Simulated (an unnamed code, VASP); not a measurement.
# Cl in VASP and in the unnamed code

```xyz
2
Lattice="1.9684 1.1365 3.2150 -1.9684 1.1365 3.2150 0.0000 -2.2730 3.2150" Properties=species:S:1:pos:R:3 pbc="T T T"
Cl    0.0000    0.0000    2.4113
Cl    0.0000    0.0000    7.2337
```

Alike in both runs: task relaxation of cell and atoms; functional PBEsol; k mesh 18 × 18 × 18; occupations gaussian, width 0.1 eV; no spin polarisation.

|  | VASP | unnamed code |
| --- | --- | --- |
| version | VASP 6.6.1 | unnamed code |
| potentials or method | VASP PAW PBE potentials, release 64 (Cl) | scalar-relativistic, plane waves, PAW |
| plane-wave cutoff (eV) | 500 | 420 |
| valence electrons in the cell | 14 | 14 |

|  | VASP | unnamed code | unnamed code less VASP |
| --- | --- | --- | --- |
| gap on the k mesh at the Fermi level, each at its own relaxed structure (eV) | none | none | - |
| relaxed volume (Å³/atom) | 21.58 | 21.58 | 0.000 |
| relaxed length of the cell vector where the two differ most in proportion (Å) | 3.937 | 3.937 | 0.0000 |

VASP's potentials were made for PBE, not for PBEsol. A gap of «none» marks a metal or a gap that the smearing closes. The unnamed code's warnings: structure snapped to symmetry.

Noted on VASP's run: the relaxation stopped at its first step, so nothing moved.
